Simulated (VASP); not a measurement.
# Mn3Sn (P6_3/mmc) in VASP: further runs

The runs below take Mn3Sn through single point, with PBE.

All numbers are computed with VASP 6.6.1; they aren't measurements. Logs are shortened: lines on timing, memory, paths and dates and some standing lists are left out, and cuts for length are marked.

**1. The cell of the first run**

Symmetry: P6_3/mmc, No. 194, hexagonal system. Conventional cell: a = 5.583 Å, b = 5.583 Å, c = 4.478 Å, α = 90.00°, β = 90.00°, γ = 120.00°. Mn (site symmetry mm2) has 8 Mn at 2.70 to 2.89 Å and 4 Sn at 2.79 Å within 3.6 Å. Sn (site symmetry -6m2) has 12 Mn at 2.79 Å within 3.7 Å.

**2. Single point, PBE, collinear spin, antiferromagnetic start**

Input file INCAR:

```
PREC     = Accurate       # precision mode
ENCUT    = 520            # plane-wave cutoff, eV
EDIFF    = 1E-7           # SCF threshold, eV
ISMEAR   = 0              # smearing method
SIGMA    = 0.05           # smearing width, eV
LREAL    = F              # projectors in reciprocal space
LASPH    = T              # aspherical terms in the spheres
NELM     = 150            # most SCF steps
ALGO     = Normal         # electronic algorithm
ISIF     = 2              # what is computed and relaxed
LWAVE    = F              # write WAVECAR
LCHARG   = T              # write CHGCAR
ISPIN    = 2              # spin polarisation
MAGMOM   = 3.5 -3.5 3.5 -3.5 3.5 -3.5 0 0 # initial moments
LORBIT   = 11             # projections on sites
LMAXMIX  = 4              # l up to which the mixer works
GGA      = PE             # functional
LVHAR    = T            
NBANDS   = 67             # bands
KPAR     = 2
```

Input file KPOINTS:

```
regular mesh
0
Gamma
  8 8 8
```

Input file POSCAR:

```
Mn3Sn
1.0
    5.5832669247      0.0000000000      0.0000000000
   -2.7916334624      4.8352509929      0.0000000000
    0.0000000000      0.0000000000      4.4779350426
Mn Sn
6 2
Direct
    0.8389627558      0.6779255116      0.2500000000
    0.1610372442      0.8389627558      0.7500000000
    0.3220744884      0.1610372442      0.2500000000
    0.1610372442      0.3220744884      0.7500000000
    0.8389627558      0.1610372442      0.2500000000
    0.6779255116      0.8389627558      0.7500000000
    0.3333333333      0.6666666667      0.2500000000
    0.6666666667      0.3333333333      0.7500000000
```

Potentials or basis: VASP PAW PBE potentials, release 64 (Mn_pv, Sn_d).

Launch:

```bash
cat potpaw_PBE.64/Mn_pv/POTCAR potpaw_PBE.64/Sn_d/POTCAR > POTCAR
mpirun -np 2 vasp_std > vasp.out
```

OUTCAR:

```text
PREC = Accurate
   ENCUT = 520
   EDIFF = 1E-7
   ISMEAR = 0
   LREAL = F
   LASPH = T
   NELM = 150
   ISIF = 2
   ISPIN = 2
   LORBIT = 11
   GGA = PE

 ion  position               nearest neighbor table
   1  0.839  0.678  0.250-   3 2.70   5 2.70   2 2.73   2 2.73   6 2.73   6 2.73   8 2.79   8 2.79
                             7 2.79   7 2.79   3 2.89   5 2.89
   2  0.161  0.839  0.750-   6 2.70   4 2.70   1 2.73   1 2.73   3 2.73   3 2.73   7 2.79   7 2.79
                             8 2.79   8 2.79   6 2.89   4 2.89
   3  0.322  0.161  0.250-   1 2.70   5 2.70   2 2.73   2 2.73   4 2.73   4 2.73   8 2.79   8 2.79
                             7 2.79   7 2.79   1 2.89   5 2.89
   4  0.161  0.322  0.750-   6 2.70   2 2.70   5 2.73   5 2.73   3 2.73   3 2.73   7 2.79   7 2.79
                             8 2.79   8 2.79   6 2.89   2 2.89
   5  0.839  0.161  0.250-   3 2.70   1 2.70   4 2.73   4 2.73   6 2.73   6 2.73   8 2.79   8 2.79
                             7 2.79   7 2.79   3 2.89   1 2.89
   6  0.678  0.839  0.750-   4 2.70   2 2.70   5 2.73   5 2.73   1 2.73   1 2.73   7 2.79   7 2.79
                             8 2.79   8 2.79   4 2.89   2 2.89
   7  0.333  0.667  0.250-   2 2.79   2 2.79   6 2.79   6 2.79   4 2.79   4 2.79   1 2.79   3 2.79
                             5 2.79   5 2.79   1 2.79   3 2.79
   8  0.667  0.333  0.750-   5 2.79   5 2.79   3 2.79   3 2.79   1 2.79   1 2.79   4 2.79   6 2.79
                             2 2.79   2 2.79   4 2.79   6 2.79

  LATTYP: Found a hexagonal cell.
 ALAT       =     5.5832669247
 C/A-ratio  =     0.8020277560

  Lattice vectors:

 A1 = (   5.5832669247,   0.0000000000,   0.0000000000)
 A2 = (  -2.7916334624,   4.8352509929,   0.0000000000)
 A3 = (   0.0000000000,   0.0000000000,   4.4779350426)

Analysis of symmetry for initial positions (statically):
=====================================================================
 Subroutine PRICEL returns:
 Original cell was already a primitive cell.

 Routine SETGRP: Setting up the symmetry group for a
 hexagonal supercell.

 Subroutine GETGRP returns: Found 24 space group operations
 (whereof 12 operations were pure point group operations)
 out of a pool of 24 trial point group operations.

The static configuration has the point symmetry D_3d.
 The point group associated with its full space group is D_6h.

Analysis of symmetry for dynamics (positions and initial velocities):
=====================================================================
 Subroutine PRICEL returns:
 Original cell was already a primitive cell.

 Routine SETGRP: Setting up the symmetry group for a
 hexagonal supercell.

 Subroutine GETGRP returns: Found 24 space group operations
 (whereof 12 operations were pure point group operations)
 out of a pool of 24 trial point group operations.

The dynamic configuration has the point symmetry D_3d.
 The point group associated with its full space group is D_6h.

Analysis of structural, dynamic, and magnetic symmetry:
=====================================================================
 Subroutine PRICEL returns:
 Original cell was already a primitive cell.

 Routine SETGRP: Setting up the symmetry group for a
 hexagonal supercell.

 Subroutine GETGRP returns: Found 24 space group operations
 (whereof 12 operations were pure point group operations)
 out of a pool of 24 trial point group operations.

The overall configuration has the point symmetry D_3d.
 The point group associated with its full space group is D_6h.

 Subroutine INISYM returns: Found 24 space group operations
 (whereof 12 operations are pure point group operations),
 and found     1 'primitive' translations

----------------------------------------------------------------------------------------

                                     Primitive cell

  volume of cell :     120.8886

  direct lattice vectors                    reciprocal lattice vectors
     5.583266925  0.000000000  0.000000000     0.179106608  0.103407248  0.000000000
    -2.791633462  4.835250993  0.000000000     0.000000000  0.206814497  0.000000000
     0.000000000  0.000000000  4.477935043     0.000000000  0.000000000  0.223317219

  length of vectors
     5.583266925  5.583266925  4.477935043     0.206814497  0.206814497  0.223317219

  position of ions in fractional coordinates (direct lattice)
     0.838962756  0.677925512  0.250000000
     0.161037244  0.838962756  0.750000000
     0.322074488  0.161037244  0.250000000
[... 80 lines left out ...]
   ISTART =      0    job   : 0-new  1-cont  2-samecut
   ICHARG =      2    charge: 1-file 2-atom 10-const
   ISPIN  =      2    spin polarized calculation?
   LNONCOLLINEAR =      F non collinear calculations
   LSORBIT =      F    spin-orbit coupling
   LASPH  =      T    aspherical Exc in radial PAW
   ENCUT  =  520.0 eV  38.22 Ry    6.18 a.u.  10.38 10.38  8.33*2*pi/ulx,y,z
   NELM   =    150;   NELMIN=  2; NELMDL= -5     # of ELM steps
   EDIFF  = 0.1E-06   stopping-criterion for ELM
   LREAL  =      F    real-space projection
   EDIFFG = 0.1E-05   stopping-criterion for IOM
   NSW    =      0    number of steps for IOM
   IBRION =     -1    ionic relax: 0-MD 1-quasi-New 2-CG
   NFREE  =      0    steps in history (QN), initial steepest desc. (CG)
   ISIF   =      2    stress and relaxation
   ISYM   =      2    0-nonsym 1-usesym 2-fastsym
   POTIM  = 0.5000    time-step for ionic-motion
   TEBEG  =    0.0;   TEEND  =   0.0 temperature during run
   PSTRESS=    0.0 pullay stress
   NELECT =     106.0000    total number of electrons
   NUPDOWN=      -1.0000    fix difference up-down
   EMIN   =  10.00;   EMAX   =-10.00  energy-range for DOS
   EFERMI =   0.00;   METHOD = LEGACY
   ISMEAR =     0;   SIGMA  =   0.05  broadening in eV -4-tet -1-fermi 0-gaus
   EFERMI_NEDOS =   21; number of points for ismear=-14 and -15
   IALGO  =     38    algorithm
   IMIX   =      4    mixing-type and parameters
     AMIX     =   0.40;   BMIX     =  1.00
     AMIX_MAG =   1.60;   BMIX_MAG =  1.00
  volume/ion in A,a.u.               =      15.11       101.97
  Fermi-wavevector in a.u.,A,eV,Ry     =   1.566926  2.961060 33.405785  2.455256
  Thomas-Fermi vector in A             =   2.669181
   LORBIT       =     11    0 simple, 1 ext, 2 COOP (PROOUT), +10 PAW based schemes
   GGA     = PE    functional components
   LHFCALC =     F    Hartree Fock is set to
   AEXX    =    0.0000 exact exchange contribution
   IVDW    =     0    specifies the selected vdW correction
   LEPSILON=     F    determine dielectric tensor
   LRPA    =     F    only Hartree local field effects (RPA)
 spin polarized calculation
 Gauss-broadening in eV      SIGMA  =   0.05
  energy-cutoff  :      520.00
  volume of cell :      120.89
 maximum number of plane-waves:      3287
 NGX is ok and might be reduce to    42

 number of electron     106.0000046 magnetization       0.0000000

 number of electron     106.0000046 magnetization      -0.0000000

 Free energy of the ion-electron system (eV)
  ---------------------------------------------------
  ext. energy  EPLUGINS =         0.00000000
  ---------------------------------------------------
  free energy    TOTEN  =       -60.41782381 eV

  energy without entropy =      -60.40735674  energy(sigma->0) =      -60.41259027

 E-fermi :   9.3880     XC(G=0): -12.3836

 val. band max:        9.3842917437   @ k =   0.1250   0.1250   0.2500
 cond. band min:       9.3952878023   @ k =   0.1250   0.1250   0.1250
 fundamental gap:      0.0109960587
 Fermi energy:         9.3880388843

 spin component 1

 k-point     1 :       0.0000    0.0000    0.0000
  band No.  band energies     occupation
      1     -39.8779      1.00000
      2     -39.8574      1.00000
      3     -39.8574      1.00000
      4     -39.7603      1.00000
      5     -39.7603      1.00000
      6     -39.6941      1.00000
[... 1621 lines left out ...]
     64      11.5106      0.00000
     65      11.9761      0.00000

 [... further k-points ...]

 spin component 2

 k-point     1 :       0.0000    0.0000    0.0000
  band No.  band energies     occupation
      1     -39.8779      1.00000
      2     -39.8574      1.00000
      3     -39.8574      1.00000
      4     -39.7603      1.00000
      5     -39.7603      1.00000
      6     -39.6941      1.00000
[... 1621 lines left out ...]
     64      11.5106      0.00000
     65      11.9761      0.00000

 [... further k-points ...]

 [bands above 65 left out]

------------------------ aborting loop because EDIFF is reached ----------------------------------------

  FORCE on cell =-STRESS in cart. coord.  units (eV):
  Direction    XX          YY          ZZ          XY          YZ          ZX
  --------------------------------------------------------------------------------------
  -------------------------------------------------------------------------------------
  Total       -7.7167585     -7.7167585     -3.4631467      0.0000000      0.0000000      0.0000000
  in kB     -102.2728340   -102.2728340    -45.8982649      0.0000000      0.0000000      0.0000000
  external PRESSURE =     -83.4813110 kB  Pullay stress =       0.0000000 kB

 VOLUME and BASIS-vectors are now :
 -----------------------------------------------------------------------------
  energy-cutoff  :      520.00
  volume of cell :      120.89
      direct lattice vectors                 reciprocal lattice vectors
     5.583266925  0.000000000  0.000000000     0.179106608  0.103407248  0.000000000
    -2.791633462  4.835250993  0.000000000     0.000000000  0.206814497  0.000000000
     0.000000000  0.000000000  4.477935043     0.000000000  0.000000000  0.223317219

 POSITION                                       TOTAL-FORCE (eV/Angst)
 -----------------------------------------------------------------------------------
      2.79163      3.27794      1.11948        -0.000000      0.481454      0.000000
     -1.44296      4.05660      3.35845        -0.416952      0.240727      0.000000
      1.34867      0.77866      1.11948        -0.416952     -0.240727     -0.000000
     -0.00000      1.55731      3.35845         0.000000     -0.481454     -0.000000
      4.23460      0.77866      1.11948         0.416952     -0.240727     -0.000000
      1.44296      4.05660      3.35845         0.416952      0.240727      0.000000
     -0.00000      3.22350      1.11948        -0.000000      0.000000     -0.000000
      2.79163      1.61175      3.35845        -0.000000      0.000000     -0.000000
 -----------------------------------------------------------------------------------
    total drift:                               -0.000000      0.000000      0.000000

  FREE ENERGIE OF THE ION-ELECTRON SYSTEM (eV)
  ---------------------------------------------------
  free  energy   TOTEN  =       -60.4178238061 eV

  energy  without entropy=      -60.4073567378  energy(sigma->0) =      -60.41259027

 total charge

# of ion       s       p       d       tot
------------------------------------------
    1        0.303   6.246   5.069  11.618
    2        0.303   6.246   5.069  11.618
    3        0.303   6.246   5.069  11.618
    4        0.303   6.246   5.069  11.618
    5        0.303   6.246   5.069  11.618
    6        0.303   6.246   5.069  11.618
    7        1.093   1.361  10.053  12.507
    8        1.093   1.361  10.053  12.507
--------------------------------------------------
tot          4.007  40.197  50.521  94.725

 magnetization (x)

# of ion       s       p       d       tot
------------------------------------------
    1        0.017   0.015   2.375   2.407
    2       -0.017  -0.015  -2.375  -2.407
    3        0.017   0.015   2.375   2.407
    4       -0.017  -0.015  -2.375  -2.407
    5        0.017   0.015   2.375   2.407
    6       -0.017  -0.015  -2.375  -2.407
    7        0.007  -0.036  -0.001  -0.030
    8       -0.007   0.036   0.001   0.030
--------------------------------------------------
tot         -0.000   0.000   0.000   0.000
```

It took 5.3 min on 2 MPI ranks of Intel Xeon 6975P-C (Granite Rapids), shared host; peak memory 0.66 GiB.

What came out:

```yaml
Free_energy: -60.4178 eV
Pressure: -8.3 GPa
Largest_force: 0.481 eV/Å
Band_gap_on_the_k_mesh: zero (filled and empty bands overlap)
Net_moment: 0.00 μB per cell
Site_moments: Mn +2.41, -2.41 (each value once); Sn -0.03, +0.03 μB
Valence_electrons_inside_the_program's_atomic_spheres: Mn 11.62; Sn 12.51
```

Forces in eV/Å, atoms in the order of the input:
```
Mn   0.000  0.481  0.000
Mn  -0.417  0.241  0.000
Mn  -0.417 -0.241  0.000
Mn   0.000 -0.481  0.000
Mn   0.417 -0.241  0.000
Mn   0.417  0.241  0.000
Sn   0.000  0.000  0.000
Sn   0.000  0.000  0.000
```

Caveat: the stress differs along the axes, from -10 to -5 GPa; the antiferromagnetic order is the one typed at the start, and another may lie lower; spin-orbit coupling is left out, which moves the levels of the heavy elements.

**3. Single point, PBE**

Input file INCAR:

```
SYSTEM = Mn3Sn
PREC = Accurate
ENCUT = 500
EDIFF = 1E-6
ISMEAR = 0
SIGMA = 0.05
LREAL = .False.
LASPH = .True.
NELM = 120
ALGO = Normal
ISIF = 2
LWAVE = .False.
LCHARG = .False.
GGA = PE
NBANDS = 63
GGA_COMPAT = .False.
```

Input file KPOINTS:

```
regular mesh
0
Gamma
  8 8 8
  0 0 0
```

POSCAR is that of step 2.

Potentials or basis: VASP PAW PBE potentials, release 64 (Mn_pv, Sn_d).

Launch:

```bash
cat potpaw_PBE.64/Mn_pv/POTCAR potpaw_PBE.64/Sn_d/POTCAR > POTCAR
mpirun -np 1 vasp_std > vasp.out
```

It took 13 min on 1 thread of Oxide Virtual Turin-like, shared host; peak memory 0.37 GiB.

The run converged. Its results:

| Property | Result |
| --- | --- |
| Free energy | -57.4568 eV |
| Pressure | -20.7 GPa |
| Largest force | 0.631 eV/Å |
| Band gap on the k mesh | zero (bands 53 and 54 overlap by 0.22 eV) |

Forces on the atoms (eV/Å):
```
Mn   0.000  0.631  0.000
Mn  -0.546  0.315  0.000
Mn  -0.546 -0.315  0.000
Mn   0.000 -0.631  0.000
Mn   0.546 -0.315  0.000
Mn   0.546  0.315  0.000
Sn   0.000  0.000  0.000
Sn   0.000  0.000  0.000
```

Stress tensor (GPa, compression positive):
```
-20.40   0.00   0.00
  0.00 -20.40   0.00
  0.00   0.00 -21.41
```

Levels at points of the mesh, in eV from the Fermi level:
```tsv
k point	band 50	band 51	band 52	band 53	band 54	band 55	band 56	band 57
(0.00, 0.00, 0.00)	-0.03	-0.03	0.08	0.08	0.16	0.16	0.30	0.30
(0.50, 0.00, 0.00)	-0.36	-0.33	-0.16	-0.06	-0.02	0.06	0.08	0.22
(0.00, 0.00, 0.50)	-0.20	-0.20	-0.20	-0.13	-0.13	0.33	0.33	0.33
(0.50, 0.00, 0.50)	-0.27	-0.22	-0.22	-0.13	-0.13	0.05	0.05	0.33
```

Caveat: the cell stands under tension; spin-orbit coupling is left out, which moves the levels of the heavy elements; the run has no spin polarisation.
